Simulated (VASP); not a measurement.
# Sb (Im-3m) in VASP: relaxation of cell and atoms with PBEsol

Aim: the relaxation of cell and atoms of Sb with PBEsol.

All numbers are computed with VASP 6.6.1; they aren't measurements. Logs are shortened: lines on timing, memory, paths and dates and some standing lists are left out, and cuts for length are marked.

## 1. The cell of the first run

It takes space group Im-3m (No. 229, cubic). The conventional cell has a = 2.977 Å, b = 2.977 Å, c = 2.977 Å, α = 90.00°, β = 90.00°, γ = 90.00°. Within 3.4 Å of Sb (site symmetry m-3m) lie 14 Sb at 2.58 to 2.98 Å.

This isn't the form of Sb at room conditions, which is rhombohedral.

## 2. Relaxation of cell and atoms, PBEsol, target pressure 220 GPa, at which the enthalpy is minimised

Input file INCAR:

```
SYSTEM = Sb
ALGO = Normal ; EDIFF = 1E-7
EDIFFG = -0.005 ; ENCUT = 500
GGA = PS ; GGA_COMPAT = .False.
IBRION = 2 ; ISIF = 3
ISMEAR = -1 ; LASPH = .True.
LCHARG = .False. ; LREAL = .False.
LWAVE = .False. ; NELM = 120
NELMIN = 4 ; NSW = 32
PREC = Accurate ; PSTRESS = 2200.0
SIGMA = 0.05
```

Input file KPOINTS:

```
k-points
0
Gamma
  18 18 18
  0 0 0
```

Input file POSCAR:

```
Sb
1.0
   -1.4886179314      1.4886179314      1.4886179314
    1.4886179314     -1.4886179314      1.4886179314
    1.4886179314      1.4886179314     -1.4886179314
Sb
1
Direct
    0.0000000000      0.0000000000      0.0000000000
```

Potentials or basis: VASP PAW PBE potentials, release 64 (Sb).

Launch:

```
$ cat potpaw_PBE.64/Sb/POTCAR > POTCAR
$ mpirun -np 1 vasp_std > vasp.out
```

OUTCAR:

```text
SYSTEM = Sb
   EDIFF = 1E-7
   EDIFFG = -0.005
   ENCUT = 500
   GGA = PS
   IBRION = 2
   ISIF = 3
   ISMEAR = -1
   LASPH = .True.
   LREAL = .False.
   NELM = 120
   NELMIN = 4
   NSW = 32
   PREC = Accurate
   PSTRESS = 2200.0

 ion  position               nearest neighbor table
   1  0.000  0.000  0.000-

  LATTYP: Found a body centered cubic cell.
 ALAT       =     2.9772358628

  Lattice vectors:

 A1 = (  -1.4886179314,   1.4886179314,   1.4886179314)
 A2 = (   1.4886179314,  -1.4886179314,   1.4886179314)
 A3 = (   1.4886179314,   1.4886179314,  -1.4886179314)

Analysis of symmetry for initial positions (statically):
=====================================================================
 Subroutine PRICEL returns:
 Original cell was already a primitive cell.

 Routine SETGRP: Setting up the symmetry group for a
 body centered cubic supercell.

 Subroutine GETGRP returns: Found 48 space group operations
 (whereof 48 operations were pure point group operations)
 out of a pool of 48 trial point group operations.

The static configuration has the point symmetry O_h .

Analysis of symmetry for dynamics (positions and initial velocities):
=====================================================================
 Subroutine PRICEL returns:
 Original cell was already a primitive cell.

 Routine SETGRP: Setting up the symmetry group for a
 body centered cubic supercell.

 Subroutine GETGRP returns: Found 48 space group operations
 (whereof 48 operations were pure point group operations)
 out of a pool of 48 trial point group operations.

The dynamic configuration has the point symmetry O_h .

 Subroutine INISYM returns: Found 48 space group operations
 (whereof 48 operations are pure point group operations),
 and found     1 'primitive' translations

----------------------------------------------------------------------------------------

                                     Primitive cell

  volume of cell :      13.1950

  direct lattice vectors                    reciprocal lattice vectors
    -1.488617931  1.488617931  1.488617931     0.000000000  0.335882021  0.335882021
     1.488617931 -1.488617931  1.488617931     0.335882021  0.000000000  0.335882021
     1.488617931  1.488617931 -1.488617931     0.335882021  0.335882021  0.000000000

  length of vectors
     2.578361890  2.578361890  2.578361890     0.475008910  0.475008910  0.475008910

[... 87 lines left out ...]
   TEBEG  =    0.0;   TEEND  =   0.0 temperature during run
   PSTRESS= 2200.0 pullay stress
   NELECT =       5.0000    total number of electrons
   NUPDOWN=      -1.0000    fix difference up-down
   EMIN   =  10.00;   EMAX   =-10.00  energy-range for DOS
   EFERMI =   0.00;   METHOD = LEGACY
   ISMEAR =    -1;   SIGMA  =   0.05  broadening in eV -4-tet -1-fermi 0-gaus
   EFERMI_NEDOS =   21; number of points for ismear=-14 and -15
   IALGO  =     38    algorithm
   IMIX   =      4    mixing-type and parameters
     AMIX     =   0.40;   BMIX     =  1.00
     AMIX_MAG =   1.60;   BMIX_MAG =  1.00
  volume/ion in A,a.u.               =      13.20        89.04
  Fermi-wavevector in a.u.,A,eV,Ry     =   1.184663  2.238689 19.094784  1.403427
  Thomas-Fermi vector in A             =   2.320873
   LORBIT       =      0    0 simple, 1 ext, 2 COOP (PROOUT), +10 PAW based schemes
   GGA     = PS    functional components
   LHFCALC =     F    Hartree Fock is set to
   AEXX    =    0.0000 exact exchange contribution
   IVDW    =     0    specifies the selected vdW correction
   LEPSILON=     F    determine dielectric tensor
   LRPA    =     F    only Hartree local field effects (RPA)
 conjugate gradient relaxation of ions
 non-spin polarized calculation
  energy-cutoff  :      500.00
  volume of cell :       13.20
 maximum number of plane-waves:       370
   NGX =  9   NGY =  9   NGZ =  9

--------------------------------------- Ionic step        1  -------------------------------------------

 number of electron       4.9999999 magnetization

 Free energy of the ion-electron system (eV)
  ---------------------------------------------------
  ext. energy  EPLUGINS =         0.00000000
  ---------------------------------------------------
  free energy    TOTEN  =         0.38944154 eV

  energy without entropy =        0.39225237  energy(sigma->0) =        0.39084695

------------------------ aborting loop because EDIFF is reached ----------------------------------------

  FORCE on cell =-STRESS in cart. coord.  units (eV):
  Direction    XX          YY          ZZ          XY          YZ          ZX
  --------------------------------------------------------------------------------------
  -------------------------------------------------------------------------------------
  Total       18.7560339     18.7560339     18.7560339      0.0000000      0.0000000     -0.0000000
  in kB     2277.4133531   2277.4133531   2277.4133531      0.0000000      0.0000000     -0.0000000
  external PRESSURE =      77.4133531 kB  Pullay stress =    2200.0000000 kB
[... 98 lines left out ...]
--------------------------------------- Ionic step        4  -------------------------------------------

 number of electron       4.9999999 magnetization

 Free energy of the ion-electron system (eV)
  ---------------------------------------------------
  ext. energy  EPLUGINS =         0.00000000
  ---------------------------------------------------
  free energy    TOTEN  =         0.22076274 eV

  energy without entropy =        0.22375890  energy(sigma->0) =        0.22226082

 E-fermi :  21.5236     XC(G=0): -13.6579

 val. band max:       21.5222729808   @ k =  -0.4444   0.4444   0.4444
 cond. band min:      21.5241136377   @ k =   0.5000   0.5000   0.4444
 fundamental gap:      0.0018406570
 Fermi energy:        21.5235568417

 k-point     1 :       0.0000    0.0000    0.0000
  band No.  band energies     occupation
      1       0.1945      2.00000
      2      32.3791      0.00000
      3      32.3791      0.00000
      4      32.3791      0.00000
      5      34.8617      0.00000
      6      34.8617      0.00000
[... 199 lines left out ...]
 k-point    24 :       0.3889    0.1111    0.0000
  band No.  band energies     occupation
      1       8.1775      2.00000
      2      12.5162      2.00000
      3      22.2411      0.00000
      4      25.4348      0.00000
      5      30.8396      0.00000
      6      33.8531      0.00000

 [... further k-points ...]

------------------------ aborting loop because EDIFF is reached ----------------------------------------

  FORCE on cell =-STRESS in cart. coord.  units (eV):
  Direction    XX          YY          ZZ          XY          YZ          ZX
  --------------------------------------------------------------------------------------
  -------------------------------------------------------------------------------------
  Total       18.2839734     18.2839734     18.2839734     -0.0000000      0.0000000     -0.0000000
  in kB     2199.9618865   2199.9618865   2199.9618865     -0.0000000      0.0000000     -0.0000000
  external PRESSURE =      -0.0381135 kB  Pullay stress =    2200.0000000 kB
[... 20 lines left out ...]
  energy  without entropy=        0.2237588981  energy(sigma->0) =        0.22226082

  enthalpy is  TOTEN    =        18.5050529259 eV   P V=       18.2842901825

 reached required accuracy - stopping structural energy minimisation
```

OSZICAR:

```text
N       E                     dE             d eps       ncg     rms          rms(c)
DAV:   1     0.156587674448E+02    0.15659E+02   -0.18504E+03  2508   0.560E+02
DAV:   2     0.466846353291E+00   -0.15192E+02   -0.14057E+02  3246   0.926E+01
DAV:   3     0.263175030590E+00   -0.20367E+00   -0.19912E+00  2904   0.119E+01
DAV:   4     0.262524002074E+00   -0.65103E-03   -0.65102E-03  3204   0.785E-01
[... 27 lines left out ...]
       N       E                     dE             d eps       ncg     rms          rms(c)
DAV:   1     0.220763042480E+00    0.59993E-02   -0.13890E-05  2850   0.286E-02    0.600E-03
DAV:   2     0.220763004447E+00   -0.38033E-07   -0.12860E-07  2496   0.374E-03    0.344E-03
DAV:   3     0.220762738469E+00   -0.26598E-06   -0.74232E-08  1248   0.191E-03    0.377E-04
DAV:   4     0.220762743388E+00    0.49197E-08   -0.16121E-09  1206   0.459E-04
   4 F= 0.18505053E+02 E0= 0.18506551E+02  d E =-.287141E-02
```

CONTCAR:

```text
Sb
   1.00000000000000
    -1.4931450716239867    1.4931450716239867    1.4931450716239867
     1.4931450716239867   -1.4931450716239867    1.4931450716239867
     1.4931450716239867    1.4931450716239867   -1.4931450716239867
  Sb
     1
Direct
     0.0000000000000000    0.0000000000000000    0.0000000000000000

  0.00000000E+00  0.00000000E+00  0.00000000E+00
```

Wall time 36 s (1 thread of Intel Xeon (Emerald Rapids), shared host); peak memory 0.14 GiB.

Results:

```
Free energy                                                : 0.2208 eV
Relaxed volume                                             : 13.32 Å³/atom
Relaxed cell                                               : a = 2.586 Å, b = 2.586 Å, c = 2.586 Å, α = 109.47°, β = 109.47°, γ = 109.47°
Space group after relaxing (to 0.1 Å)                      : Im-3m (No. 229)
Energy change on relaxing (the run minimises the enthalpy) : -168.7 meV/atom
Ionic steps                                                : 4
Pressure after relaxing                                    : 220.0 GPa
Band gap on the k mesh                                     : zero (an odd number of electrons rules out a gap without spin polarisation)
```

The path:
```
step  energy change (eV)  largest force (eV/Å)  pressure (GPa)  volume (Å³)
   1              0.0000                0.0000          227.74        13.20
   2             -1.4972                0.0000          158.72        14.45
   3             -0.1747                0.0000          219.72        13.32
   4             -0.1687                0.0000          220.00        13.32
```

Final structure:
```yaml
crystal:
  lattice:
    - [-1.49315, 1.49315, 1.49315]
    - [1.49315, -1.49315, 1.49315]
    - [1.49315, 1.49315, -1.49315]
  atoms:
    - { symbol: Sb, position: [0.00000, 0.00000, 0.00000] }
```

Levels at points of the mesh, in eV from the Fermi level:
```
           k point  band 1  band 2  band 3  band 4  band 5  band 6
(0.00, 0.00, 0.00)  -21.33   10.86   10.86   10.86   13.34   13.34
(0.50, 0.00, 0.00)  -11.97  -11.31    3.34    4.38    8.02    9.85
(0.50, 0.50, 0.50)   -4.63   -4.63   -4.63   -0.64    1.15    1.15
```

Caveat: the cell is relaxed towards a set pressure, so the run minimises the enthalpy, not the energy; the PAW data sets were made with another functional, which shifts forces and pressure a little; spin-orbit coupling is left out, which moves the levels of the heavy elements; an odd number of electrons without spin polarisation forces a metal; a magnetic or distorted state may lie lower.
